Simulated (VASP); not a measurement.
# SiC (P1) in VASP: single point with PBE

Aim: the single point of SiC with PBE.

All numbers are computed with VASP 6.6.1; they aren't measurements. Logs are shortened: lines on timing, memory, paths and dates and some standing lists are left out, and cuts for length are marked.

## (1) The cell of the first run

The typed cell holds 4 atoms: a = 3.092 Å, b = 3.092 Å, c = 5.074 Å, α = 90.00°, β = 90.00°, γ = 120.00°.

## (2) Single point, PBE (atom 3 (C) moved by (+0.200, +0.100) A along [1 1 0] and z)

Contents of INCAR:

```
SYSTEM = SiC
PREC = Accurate
ENCUT = 520
EDIFF = 1E-6
ISMEAR = 0
SIGMA = 0.05
LREAL = .False.
LASPH = .True.
NELM = 80
ALGO = Normal
ISIF = 2
LWAVE = .False.
LCHARG = .True.
GGA = PE
LELF = .True.
LVHAR = .True.
NBANDS = 16
```

Contents of KPOINTS:

```
regular mesh
0
Gamma
  12 12 6
  0 0 0
```

Contents of POSCAR:

```
SiC
1.0
    3.0917664073      0.0000000000      0.0000000000
   -1.5458832036      2.6775482513      0.0000000000
    0.0000000000      0.0000000000      5.0740211774
Si C
2 2
Direct
    0.3333333333      0.6666666667      0.0045635313
    0.6666666667      0.3333333333      0.5045635313
    0.4054833553      0.7194841485      0.4001447034
    0.6666666667      0.3333333333      0.8804364687
```

Potentials or basis: VASP PAW PBE potentials, release 64 (Si, C).

On the command line:

```sh
$ cat potpaw_PBE.64/Si/POTCAR potpaw_PBE.64/C/POTCAR > POTCAR
$ mpirun -np 1 vasp_std > vasp.out
```

OUTCAR:

```text
SYSTEM = SiC
   PREC = Accurate
   ENCUT = 520
   EDIFF = 1E-6
   ISMEAR = 0
   LREAL = .False.
   LASPH = .True.
   NELM = 80
   ISIF = 2
   GGA = PE

 ion  position               nearest neighbor table
   1  0.333  0.667  0.005-   4 1.89   4 1.89   4 1.89   3 2.02   2 3.10   2 3.10   2 3.10   2 3.10
                             2 3.10   2 3.10
   2  0.667  0.333  0.505-   3 1.73   3 1.82   4 1.91   3 2.05   1 3.10   1 3.10   1 3.10   1 3.10
                             1 3.10   1 3.10
   3  0.405  0.719  0.400-   2 1.73   2 1.82   1 2.02   2 2.05
   4  0.667  0.333  0.880-   1 1.89   1 1.89   1 1.89   2 1.91

  LATTYP: Found a hexagonal cell.
 ALAT       =     3.0917664073
 C/A-ratio  =     1.6411398886

  Lattice vectors:

 A1 = (   3.0917664073,   0.0000000000,   0.0000000000)
 A2 = (  -1.5458832036,   2.6775482513,   0.0000000000)
 A3 = (   0.0000000000,   0.0000000000,   5.0740211774)

Analysis of symmetry for initial positions (statically):
=====================================================================
 Subroutine PRICEL returns:
 Original cell was already a primitive cell.

 Routine SETGRP: Setting up the symmetry group for a
 hexagonal supercell.

 Subroutine GETGRP returns: Found  1 space group operations
 (whereof  1 operations were pure point group operations)
 out of a pool of 24 trial point group operations.

The static configuration has the point symmetry C_1 .

Analysis of symmetry for dynamics (positions and initial velocities):
=====================================================================
 Subroutine PRICEL returns:
 Original cell was already a primitive cell.

 Routine SETGRP: Setting up the symmetry group for a
 hexagonal supercell.

 Subroutine GETGRP returns: Found  1 space group operations
 (whereof  1 operations were pure point group operations)
 out of a pool of 24 trial point group operations.

The dynamic configuration has the point symmetry C_1 .

 Subroutine INISYM returns: Found  1 space group operations
 (whereof  1 operations are pure point group operations),
 and found     1 'primitive' translations

----------------------------------------------------------------------------------------

                                     Primitive cell

  volume of cell :      42.0045

  direct lattice vectors                    reciprocal lattice vectors
     3.091766407  0.000000000  0.000000000     0.323439700  0.186737998  0.000000000
[... 91 lines left out ...]
   LREAL  =      F    real-space projection
   EDIFFG = 0.1E-04   stopping-criterion for IOM
   NSW    =      0    number of steps for IOM
   IBRION =     -1    ionic relax: 0-MD 1-quasi-New 2-CG
   NFREE  =      0    steps in history (QN), initial steepest desc. (CG)
   ISIF   =      2    stress and relaxation
   ISYM   =      2    0-nonsym 1-usesym 2-fastsym
   POTIM  = 0.5000    time-step for ionic-motion
   TEBEG  =    0.0;   TEEND  =   0.0 temperature during run
   PSTRESS=    0.0 pullay stress
   NELECT =      16.0000    total number of electrons
   NUPDOWN=      -1.0000    fix difference up-down
   EMIN   =  10.00;   EMAX   =-10.00  energy-range for DOS
   EFERMI =   0.00;   METHOD = LEGACY
   ISMEAR =     0;   SIGMA  =   0.05  broadening in eV -4-tet -1-fermi 0-gaus
   EFERMI_NEDOS =   21; number of points for ismear=-14 and -15
   IALGO  =     38    algorithm
   IMIX   =      4    mixing-type and parameters
     AMIX     =   0.40;   BMIX     =  1.00
     AMIX_MAG =   1.60;   BMIX_MAG =  1.00
  volume/ion in A,a.u.               =      10.50        70.87
  Fermi-wavevector in a.u.,A,eV,Ry     =   1.186723  2.242582 19.161245  1.408312
  Thomas-Fermi vector in A             =   2.322890
   LORBIT       =      0    0 simple, 1 ext, 2 COOP (PROOUT), +10 PAW based schemes
   GGA     = PE    functional components
   LHFCALC =     F    Hartree Fock is set to
   AEXX    =    0.0000 exact exchange contribution
   IVDW    =     0    specifies the selected vdW correction
   LEPSILON=     F    determine dielectric tensor
   LRPA    =     F    only Hartree local field effects (RPA)
 non-spin polarized calculation
 Gauss-broadening in eV      SIGMA  =   0.05
  energy-cutoff  :      520.00
  volume of cell :       42.00
 maximum number of plane-waves:      1170
   NGX = 11   NGY = 11   NGZ = 19

 number of electron      16.0000001 magnetization

 Free energy of the ion-electron system (eV)
  ---------------------------------------------------
  ext. energy  EPLUGINS =         0.00000000
  ---------------------------------------------------
  free energy    TOTEN  =       -29.60960617 eV

  energy without entropy =      -29.60960617  energy(sigma->0) =      -29.60960617

 E-fermi :   8.7036     XC(G=0): -11.2833

 val. band max:        8.4523155142   @ k =   0.0000   0.0000   0.0000
 cond. band min:      10.5224682711   @ k =   0.3333   0.3333   0.0000
 fundamental gap:      2.0701527569
 Fermi energy:         8.7036314606

 k-point     1 :       0.0000    0.0000    0.0000
  band No.  band energies     occupation
      1      -7.3899      2.00000
      2      -3.9465      2.00000
      3      -0.3659      2.00000
      4       6.0236      2.00000
      5       7.0975      2.00000
      6       7.8280      2.00000
[... 433 lines left out ...]
      3       0.3771      2.00000
      4       3.2941      2.00000
      5       5.2482      2.00000
      6       5.8778      2.00000
[... 8 lines left out ...]
     15      17.6849      0.00000
     16      18.2318      0.00000

 [... further k-points ...]

------------------------ aborting loop because EDIFF is reached ----------------------------------------

  FORCE on cell =-STRESS in cart. coord.  units (eV):
  Direction    XX          YY          ZZ          XY          YZ          ZX
  --------------------------------------------------------------------------------------
  -------------------------------------------------------------------------------------
  Total       -0.3204904      3.2375188     -0.3561614     -1.4035299      0.8130101      0.1869956
  in kB      -12.2244511    123.4885330    -13.5850490    -53.5347782     31.0106067      7.1325661
  external PRESSURE =      32.5596777 kB  Pullay stress =       0.0000000 kB

 VOLUME and BASIS-vectors are now :
 -----------------------------------------------------------------------------
  energy-cutoff  :      520.00
  volume of cell :       42.00
      direct lattice vectors                 reciprocal lattice vectors
     3.091766407  0.000000000  0.000000000     0.323439700  0.186737998  0.000000000
    -1.545883204  2.677548251  0.000000000     0.000000000  0.373475996  0.000000000
     0.000000000  0.000000000  5.074021177     0.000000000  0.000000000  0.197082347

 POSITION                                       TOTAL-FORCE (eV/Angst)
 -----------------------------------------------------------------------------------
     -0.00000      1.78503      0.02316         0.318826      0.332862      0.601260
      1.54588      0.89252      2.56017         1.623680      2.945139      1.436732
      0.14142      1.92645      2.03034        -1.944977     -3.300172     -2.624251
      1.54588      0.89252      4.46735         0.002470      0.022172      0.586259
 -----------------------------------------------------------------------------------
    total drift:                               -0.000234     -0.000097      0.000105

  FREE ENERGIE OF THE ION-ELECTRON SYSTEM (eV)
  ---------------------------------------------------
  free  energy   TOTEN  =       -29.6096061725 eV

  energy  without entropy=      -29.6096061725  energy(sigma->0) =      -29.60960617
```

It took 2.4 min on 1 thread of Intel Xeon Platinum 8488C (Sapphire Rapids), shared host; peak memory 0.34 GiB.

What came out:

```yaml
Free_energy: -29.6096 eV
Pressure: 3.3 GPa
Largest_force: 4.643 eV/Å
Band_gap_on_the_k_mesh: 2.07 eV (least direct gap 3.92 eV)
```

Forces in eV/Å, atoms in the order of the input:
```
Si   0.319  0.333  0.601
Si   1.624  2.945  1.437
C   -1.945 -3.300 -2.624
C    0.002  0.022  0.586
```

Caveat: the cell differs from its parent crystal (atom 3 (C) moved by (+0.200, +0.100) A along [1 1 0] and z); the stress differs along the axes, from -1 to 12 GPa; forces of over 1 eV/Å act on the atoms, so gaps and moduli don't describe the material at rest. A k mesh can miss the band edges.
